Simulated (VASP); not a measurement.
# Ge2Sb2Te5 (P-3m1) in VASP: single point with PBE

Aim: the single point of Ge2Sb2Te5 with PBE.

Program: VASP 6.6.1. These are calculated values, not measurements. Logs are shortened: lines on timing, memory, paths and dates and some standing lists are left out, and cuts for length are marked.

## Step 1: The cell of the first run

It takes space group P-3m1 (No. 164, trigonal). The conventional cell has a = 4.648 Å, b = 4.648 Å, c = 16.436 Å, α = 90.00°, β = 90.00°, γ = 120.00°. Within 3.9 Å of Ge (site symmetry 3m) lie 6 Te at 2.98 to 3.36 Å. Sb (site symmetry 3m) has 6 Te at 3.12 to 3.26 Å within 4.1 Å. Within 4.4 Å of Te (site symmetry -3m) lie 6 Sb at 3.26 Å and 6 Te at 4.35 Å. Te (site symmetry 3m) has 3 Sb at 3.12 Å and 3 Ge at 3.36 Å and 6 Te at 4.26 to 4.35 Å within 4.4 Å. Te (site symmetry 3m) has 3 Ge at 2.98 Å and 6 Te at 4.00 to 4.26 Å within 4.3 Å.

## Step 2: Single point, PBE (34.17 Å³/atom)

Contents of INCAR:

```
PREC = Accurate ; ENCUT = 520
EDIFF = 1E-7 ; ISMEAR = 0
SIGMA = 0.03 ; LREAL = F
LASPH = T ; NELM = 100
ALGO = Normal ; ISIF = 2
LWAVE = F ; LCHARG = T
GGA = PE ; LELF = T
LVHAR = T ; NBANDS = 44
```

Contents of KPOINTS:

```
regular mesh
0
Gamma
  12 12 2
```

Contents of POSCAR:

```
Ge2Sb2Te5
1.0
    4.6483901573      0.0000000000      0.0000000000
   -2.3241950786      4.0256239629      0.0000000000
    0.0000000000      0.0000000000     16.4362427571
Ge Sb Te
2 2 5
Direct
    0.0000000000      0.0000000000      0.3314713560
    0.0000000000      0.0000000000      0.6685286440
    0.3333333333      0.6666666667      0.1121550832
    0.6666666667      0.3333333333      0.8878449168
    0.0000000000      0.0000000000      0.0000000000
    0.3333333333      0.6666666667      0.7913602895
    0.6666666667      0.3333333333      0.2086397105
    0.3333333333      0.6666666667      0.4097504733
    0.6666666667      0.3333333333      0.5902495267
```

Potentials or basis: VASP PAW PBE potentials, release 64 (Ge_d, Sb, Te).

Started as:

```bash
$ cat potpaw_PBE.64/Ge_d/POTCAR potpaw_PBE.64/Sb/POTCAR potpaw_PBE.64/Te/POTCAR > POTCAR
$ mpirun -np 1 vasp_std > vasp.out
```

OUTCAR:

```text
PREC = Accurate
   ENCUT = 520
   EDIFF = 1E-7
   ISMEAR = 0
   LREAL = F
   LASPH = T
   NELM = 100
   ISIF = 2
   GGA = PE

 ion  position               nearest neighbor table
   1  0.000  0.000  0.331-   8 2.98   8 2.98   8 2.98
   2  0.000  0.000  0.669-   9 2.98   9 2.98   9 2.98
   3  0.333  0.667  0.112-   7 3.12   7 3.12   7 3.12   5 3.26   5 3.26   5 3.26
   4  0.667  0.333  0.888-   6 3.12   6 3.12   6 3.12   5 3.26   5 3.26   5 3.26
   5  0.000  0.000  0.000-   3 3.26   4 3.26   3 3.26   4 3.26   4 3.26   3 3.26
   6  0.333  0.667  0.791-   4 3.12   4 3.12   4 3.12
   7  0.667  0.333  0.209-   3 3.12   3 3.12   3 3.12
   8  0.333  0.667  0.410-   1 2.98   1 2.98   1 2.98
   9  0.667  0.333  0.590-   2 2.98   2 2.98   2 2.98

  LATTYP: Found a hexagonal cell.
 ALAT       =     4.6483901573
 C/A-ratio  =     3.5359000000

  Lattice vectors:

 A1 = (   4.6483901573,   0.0000000000,   0.0000000000)
 A2 = (  -2.3241950786,   4.0256239629,   0.0000000000)
 A3 = (   0.0000000000,   0.0000000000,  16.4362427571)

Analysis of symmetry for initial positions (statically):
=====================================================================
 Subroutine PRICEL returns:
 Original cell was already a primitive cell.

 Routine SETGRP: Setting up the symmetry group for a
 hexagonal supercell.

 Subroutine GETGRP returns: Found 12 space group operations
 (whereof 12 operations were pure point group operations)
 out of a pool of 24 trial point group operations.

The static configuration has the point symmetry D_3d.

Analysis of symmetry for dynamics (positions and initial velocities):
=====================================================================
 Subroutine PRICEL returns:
 Original cell was already a primitive cell.

 Routine SETGRP: Setting up the symmetry group for a
 hexagonal supercell.

 Subroutine GETGRP returns: Found 12 space group operations
 (whereof 12 operations were pure point group operations)
 out of a pool of 24 trial point group operations.

The dynamic configuration has the point symmetry D_3d.

 Subroutine INISYM returns: Found 12 space group operations
 (whereof 12 operations are pure point group operations),
 and found     1 'primitive' translations

----------------------------------------------------------------------------------------

                                     Primitive cell

  volume of cell :     307.5660

  direct lattice vectors                    reciprocal lattice vectors
     4.648390157  0.000000000  0.000000000     0.215128241  0.124204348  0.000000000
    -2.324195079  4.025623963  0.000000000     0.000000000  0.248408696  0.000000000
     0.000000000  0.000000000 16.436242757     0.000000000  0.000000000  0.060841155

  length of vectors
     4.648390157  4.648390157 16.436242757     0.248408696  0.248408696  0.060841155

  position of ions in fractional coordinates (direct lattice)
     0.000000000  0.000000000  0.331471356
     0.000000000  0.000000000  0.668528644
     0.333333333  0.666666667  0.112155083
     0.666666667  0.333333333  0.887844917
     0.000000000  0.000000000  0.000000000
     0.333333333  0.666666667  0.791360289
     0.666666667  0.333333333  0.208639711
     0.333333333  0.666666667  0.409750473
     0.666666667  0.333333333  0.590249527

  ion indices of the primitive-cell ions
   primitive index   ion index
                 1           1
                 2           2
                 3           3
                 4           4
                 5           5
                 6           6
                 7           7
                 8           8
                 9           9

----------------------------------------------------------------------------------------

 KPOINTS: regular mesh

Automatic generation of k-mesh.
 Grid dimensions read from file:
 generate k-points for:   12   12    2

 Generating k-lattice:

  Cartesian coordinates                     Fractional coordinates (reciprocal lattice)
     0.017927353  0.010350362  0.000000000     0.083333333  0.000000000  0.000000000
     0.000000000  0.020700725  0.000000000     0.000000000  0.083333333  0.000000000
     0.000000000  0.000000000  0.030420578     0.000000000  0.000000000  0.500000000

  Length of vectors
     0.020700725  0.020700725  0.030420578

  Shift w.r.t. Gamma in fractional coordinates (k-lattice)
     0.000000000  0.000000000  0.000000000

 Subroutine IBZKPT returns following result:
 ===========================================

 Found     38 irreducible k-points:

 Following reciprocal coordinates:
            Coordinates               Weight
  0.000000  0.000000  0.000000      1.000000
  0.083333  0.000000  0.000000      6.000000
  0.166667  0.000000  0.000000      6.000000
  0.250000  0.000000  0.000000      6.000000
  0.333333  0.000000  0.000000      6.000000
  0.416667  0.000000  0.000000      6.000000
[... 16 lines left out ...]
  0.250000  0.000000  0.500000      6.000000
  0.333333  0.000000  0.500000      6.000000
 [... further k-points ...]
   k-points           NKPTS =     38   k-points in BZ     NKDIM =     38   number of bands    NBANDS=     44
   number of dos      NEDOS =    301   number of ions     NIONS =      9
   total plane-waves  NPLWV = 163296
   dimension x,y,z NGX =    36 NGY =   36 NGZ =  126
   dimension x,y,z NGXF=    72 NGYF=   72 NGZF=  252
   ions per type =               2   2   5
   NGX,Y,Z   is equivalent  to a cutoff of  12.88, 12.88, 12.74 a.u.
   NGXF,Y,Z  is equivalent  to a cutoff of  25.75, 25.75, 25.49 a.u.
 SYSTEM =  unknown system
   PREC   = accura    normal or accurate (medium, high low for compatibility)
   ISTART =      0    job   : 0-new  1-cont  2-samecut
   ICHARG =      2    charge: 1-file 2-atom 10-const
   ISPIN  =      1    spin polarized calculation?
   LNONCOLLINEAR =      F non collinear calculations
   LSORBIT =      F    spin-orbit coupling
   LASPH  =      T    aspherical Exc in radial PAW
   ENCUT  =  520.0 eV  38.22 Ry    6.18 a.u.   8.64  8.64 30.56*2*pi/ulx,y,z
   NELM   =    100;   NELMIN=  2; NELMDL= -5     # of ELM steps
   EDIFF  = 0.1E-06   stopping-criterion for ELM
   LREAL  =      F    real-space projection
   EDIFFG = 0.1E-05   stopping-criterion for IOM
   NSW    =      0    number of steps for IOM
   IBRION =     -1    ionic relax: 0-MD 1-quasi-New 2-CG
   NFREE  =      0    steps in history (QN), initial steepest desc. (CG)
   ISIF   =      2    stress and relaxation
   ISYM   =      2    0-nonsym 1-usesym 2-fastsym
   POTIM  = 0.5000    time-step for ionic-motion
   TEBEG  =    0.0;   TEEND  =   0.0 temperature during run
   PSTRESS=    0.0 pullay stress
   NELECT =      68.0000    total number of electrons
   NUPDOWN=      -1.0000    fix difference up-down
   EMIN   =  10.00;   EMAX   =-10.00  energy-range for DOS
   EFERMI =   0.00;   METHOD = LEGACY
   ISMEAR =     0;   SIGMA  =   0.03  broadening in eV -4-tet -1-fermi 0-gaus
   EFERMI_NEDOS =   21; number of points for ismear=-14 and -15
   IALGO  =     38    algorithm
   IMIX   =      4    mixing-type and parameters
     AMIX     =   0.40;   BMIX     =  1.00
     AMIX_MAG =   1.60;   BMIX_MAG =  1.00
  volume/ion in A,a.u.               =      34.17       230.62
  Fermi-wavevector in a.u.,A,eV,Ry     =   0.989916  1.870670 13.332808  0.979934
  Thomas-Fermi vector in A             =   2.121549
   LORBIT       =      0    0 simple, 1 ext, 2 COOP (PROOUT), +10 PAW based schemes
   GGA     = PE    functional components
   LHFCALC =     F    Hartree Fock is set to
   AEXX    =    0.0000 exact exchange contribution
   IVDW    =     0    specifies the selected vdW correction
   LEPSILON=     F    determine dielectric tensor
   LRPA    =     F    only Hartree local field effects (RPA)
 non-spin polarized calculation
 Gauss-broadening in eV      SIGMA  =   0.03
  energy-cutoff  :      520.00
  volume of cell :      307.57
 maximum number of plane-waves:      8318
 NGX is ok and might be reduce to    36

 number of electron      67.9999950 magnetization

 Free energy of the ion-electron system (eV)
  ---------------------------------------------------
  ext. energy  EPLUGINS =         0.00000000
  ---------------------------------------------------
  free energy    TOTEN  =       -33.00779000 eV

  energy without entropy =      -33.00698509  energy(sigma->0) =      -33.00738755

 E-fermi :   4.6483     XC(G=0):  -8.8871

 val. band max:        4.6235704576   @ k =   0.3333   0.0000   0.5000
 cond. band min:       4.6636628573   @ k =   0.0833   0.0833   0.0000
 fundamental gap:      0.0400923997
 Fermi energy:         4.6483498185

 k-point     1 :       0.0000    0.0000    0.0000
  band No.  band energies     occupation
      1     -19.9305      2.00000
      2     -19.9305      2.00000
      3     -19.9305      2.00000
      4     -19.9305      2.00000
      5     -19.9295      2.00000
      6     -19.9295      2.00000
[... 36 lines left out ...]
     43       6.6354      0.00000
     44       6.6354      0.00000

 k-point     2 :       0.0833    0.0000    0.0000
  band No.  band energies     occupation
      1     -19.9306      2.00000
      2     -19.9306      2.00000
      3     -19.9305      2.00000
      4     -19.9305      2.00000
      5     -19.9294      2.00000
      6     -19.9294      2.00000
[... 36 lines left out ...]
     43       6.8775      0.00000
     44       7.0956      0.00000

 k-point     3 :       0.1667    0.0000    0.0000
  band No.  band energies     occupation
      1     -19.9308      2.00000
      2     -19.9308      2.00000
      3     -19.9305      2.00000
      4     -19.9305      2.00000
      5     -19.9293      2.00000
      6     -19.9293      2.00000
[... 36 lines left out ...]
     43       7.3229      0.00000
     44       7.4085      0.00000

 k-point     4 :       0.2500    0.0000    0.0000
  band No.  band energies     occupation
      1     -19.9310      2.00000
      2     -19.9310      2.00000
      3     -19.9305      2.00000
      4     -19.9305      2.00000
      5     -19.9292      2.00000
      6     -19.9292      2.00000
[... 882 lines left out ...]
     43       7.0083      0.00000
     44       7.3969      0.00000

 k-point    23 :       0.2500    0.0000    0.5000
  band No.  band energies     occupation
      1     -19.9310      2.00000
      2     -19.9310      2.00000
      3     -19.9305      2.00000
      4     -19.9305      2.00000
      5     -19.9292      2.00000
      6     -19.9292      2.00000
[... 36 lines left out ...]
     43       7.5306      0.00000
     44       7.9199      0.00000

 k-point    24 :       0.3333    0.0000    0.5000
  band No.  band energies     occupation
      1     -19.9313      2.00000
      2     -19.9312      2.00000
      3     -19.9304      2.00000
      4     -19.9304      2.00000
      5     -19.9290      2.00000
      6     -19.9290      2.00000
[... 36 lines left out ...]
     43       8.0030      0.00000
     44       8.1967      0.00000

 [... further k-points ...]
[... 5 lines left out ...]
  --------------------------------------------------------------------------------------
  -------------------------------------------------------------------------------------
  Total       -9.4211088     -9.4211088     -0.3821006     -0.0000000      0.0000000     -0.0000000
  in kB      -49.0765783    -49.0765783     -1.9904440     -0.0000000      0.0000000     -0.0000000
  external PRESSURE =     -33.3812002 kB  Pullay stress =       0.0000000 kB

 VOLUME and BASIS-vectors are now :
 -----------------------------------------------------------------------------
  energy-cutoff  :      520.00
  volume of cell :      307.57
      direct lattice vectors                 reciprocal lattice vectors
     4.648390157  0.000000000  0.000000000     0.215128241  0.124204348  0.000000000
    -2.324195079  4.025623963  0.000000000     0.000000000  0.248408696  0.000000000
     0.000000000  0.000000000 16.436242757     0.000000000  0.000000000  0.060841155

 POSITION                                       TOTAL-FORCE (eV/Angst)
 -----------------------------------------------------------------------------------
      0.00000      0.00000      5.44814        -0.000000      0.000000      0.172112
      0.00000      0.00000     10.98810         0.000000     -0.000000     -0.172112
     -0.00000      2.68375      1.84341        -0.000000      0.000000      0.080385
      2.32420      1.34187     14.59283         0.000000     -0.000000     -0.080385
      0.00000      0.00000      0.00000        -0.000000      0.000000     -0.000000
     -0.00000      2.68375     13.00699         0.000000     -0.000000      0.138735
      2.32420      1.34187      3.42925        -0.000000      0.000000     -0.138735
     -0.00000      2.68375      6.73476        -0.000000      0.000000     -0.005853
      2.32420      1.34187      9.70148         0.000000     -0.000000      0.005853
 -----------------------------------------------------------------------------------
    total drift:                               -0.000000      0.000000      0.000000

  FREE ENERGIE OF THE ION-ELECTRON SYSTEM (eV)
  ---------------------------------------------------
  free  energy   TOTEN  =       -33.0077899994 eV

  energy  without entropy=      -33.0069850917  energy(sigma->0) =      -33.00738755
```

Run time: 28 min. Hardware: 1 thread of Intel Xeon 8259CL, shared host; peak memory 0.71 GiB.

What came out:

```yaml
Free_energy: -33.0078 eV
Pressure: -3.3 GPa
Largest_force: 0.172 eV/Å
Band_gap_on_the_k_mesh: 0.04 eV (least direct gap 0.12 eV)
```

Forces in eV/Å, atoms in the order of the input:
```
Ge   0.000  0.000  0.172
Ge   0.000  0.000 -0.172
Sb   0.000  0.000  0.080
Sb   0.000  0.000 -0.080
Te   0.000  0.000  0.000
Te   0.000  0.000  0.139
Te   0.000  0.000 -0.139
Te   0.000  0.000 -0.006
Te   0.000  0.000  0.006
```

Stress tensor (GPa, compression positive):
```
-4.91  0.00  0.00
 0.00 -4.91  0.00
 0.00  0.00 -0.20
```

Levels at points of the mesh, in eV from the valence-band top:
```tsv
k point	band 32	band 33	band 34	band 35	band 36	band 37
(0.00, 0.00, 0.00)	-1.23	-1.08	-0.53	0.05	0.05	0.48
(0.50, 0.00, 0.00)	-1.25	-0.68	-0.24	0.71	1.13	1.66
(0.00, 0.00, 0.50)	-1.22	-1.05	-0.58	0.09	0.09	0.54
(0.50, 0.00, 0.50)	-1.15	-0.81	-0.18	0.30	0.99	1.85
```

Caveat: the cell stands under tension; spin-orbit coupling is left out, which moves the levels of the heavy elements; this functional lacks dispersion, which binds layers or chains, so the pressure and a relaxed spacing across them are unreliable.
